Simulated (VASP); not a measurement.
Input of a VASP 6.6.1 run:

The input INCAR:

```
SYSTEM = Rb2B6As2H2F
  PREC = Accurate
  ENCUT = 520
  EDIFF = 1E-6
  ISMEAR = -1
  SIGMA = 0.05
  LREAL = .FALSE.
  LASPH = .TRUE.
  NELM = 120
  ALGO = Normal
  ISIF = 2
  LWAVE = .FALSE.
  LCHARG = .FALSE.
  GGA = PE
  NBANDS = 40
  GGA_COMPAT = .FALSE.
```

The input KPOINTS:

```
Automatic mesh
0
G
  3 2 4
  0 0 0
```

POSCAR

```
Rb2B6As2H2F
1.0
   -0.3804350000      6.4838830000      0.0082050000
    7.9435590000      3.1434240000     -0.0404810000
    1.0753830000     -0.0161530000     -4.1133810000
Rb B As H F
2 6 2 2 1
Direct
    0.3282070821      0.3237345942      0.7013813792
    0.6724364130      0.6742668881      0.3011666906
    0.7939806278      0.3904956333      0.8816839377
    0.2075543417      0.6119020128      0.1189587296
    0.7050029540      0.1473125440      0.2777474759
    0.2848324160      0.8523204507      0.7254145108
    0.1118746972      0.1488301116      0.2791798621
    0.8843829879      0.8534639765      0.7297695709
    0.8791764721      0.2322548555      0.1378609796
    0.1216361658      0.7677968261      0.8554842942
    0.8144475193      0.0256274791      0.4944256600
    0.1801600151      0.9727531912      0.5270343766
    0.0548675411      0.9887302605      0.0674888610
```

Potentials or basis: VASP PAW PBE potentials, release 64 (Rb_sv, B, As, H, F).

Command:

```console
$ cat potpaw_PBE.64/Rb_sv/POTCAR potpaw_PBE.64/B/POTCAR potpaw_PBE.64/As/POTCAR potpaw_PBE.64/H/POTCAR potpaw_PBE.64/F/POTCAR > POTCAR
$ mpirun -np 1 vasp_std > vasp.out
```

Question: What does it give for the band gap on the k mesh?

Answer: Zero (an odd number of electrons rules out a gap without spin polarisation).

Question: Estimate the largest force.

Answer: 25.287 eV/Å.

Question: What does it give for the pressure?

Answer: 56.5 GPa.

Stress tensor (GPa, compression positive):
```
49.08 -8.02 42.47
-8.02 70.06 -2.90
42.47 -2.90 50.45
```

Caveat: the k points lie up to 0.40 Å⁻¹ apart, too coarse for converged energies and pressures of a metal; an odd number of electrons without spin polarisation forces a metal; a magnetic or distorted state may lie lower.

Cost: the PBE single point behind this (13 atoms in its input) took 4.6 min on one MPI rank of Intel Xeon (Emerald Rapids). The host was shared, so the time is rough.
